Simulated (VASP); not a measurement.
A run of VASP 6.6.1 is set up as follows.

POSCAR

```
TeRu
1.0
    0.0000000000      2.9469341878      2.9469341878
    2.9469341878      0.0000000000      2.9469341878
    2.9469341878      2.9469341878      0.0000000000
Ru Te
1 1
Direct
    0.0000000000      0.0000000000      0.0000000000
    0.2500000000      0.2500000000      0.2500000000
```

File INCAR.step1:

```
PREC = Accurate
ENCUT = 550
ISMEAR = 0
SIGMA = 0.05
LREAL = False
LASPH = True
NELM = 120
NBANDS = 17
GGA = PE
ALGO = Normal
EDIFF = 1E-5
LWAVE = True
LCHARG = False
GGA_COMPAT = False
```

The input INCAR.step2:

```
PREC = Accurate
ENCUT = 550
EDIFF = 1E-6
ISMEAR = 0
SIGMA = 0.05
LREAL = False
LASPH = True
NELM = 120
ALGO = Normal
ISIF = 2
LWAVE = False
LCHARG = False
METAGGA = R2SCAN
LMIXTAU = True
NBANDS = 17
ISTART = 1
GGA_COMPAT = False
```

File KPOINTS:

```
regular mesh
0
Gamma
  10 10 10
```

Potentials or basis: VASP PAW PBE potentials, release 64 (Ru_pv, Te).

Run with:

```sh
$ cat potpaw_PBE.64/Ru_pv/POTCAR potpaw_PBE.64/Te/POTCAR > POTCAR
$ cp INCAR.step1 INCAR
$ mpirun -np 1 vasp_std > vasp.out
$ cp INCAR.step2 INCAR
$ mpirun -np 1 vasp_std > vasp.out
```

What does it give for the band gap on the k mesh?

Zero (bands 10 and 11 overlap by 3.73 eV).

Estimate the pressure.

-2.3 GPa.

Caveat: the PAW data sets were made with another functional, which shifts forces and pressure a little; spin-orbit coupling is left out, which moves the levels of the heavy elements.

Cost: the r2SCAN single point behind this (2 atoms in its input) took 82 s (wall time) on one MPI rank of Intel Xeon (Emerald Rapids). The host was shared with other jobs, which can slow a run.
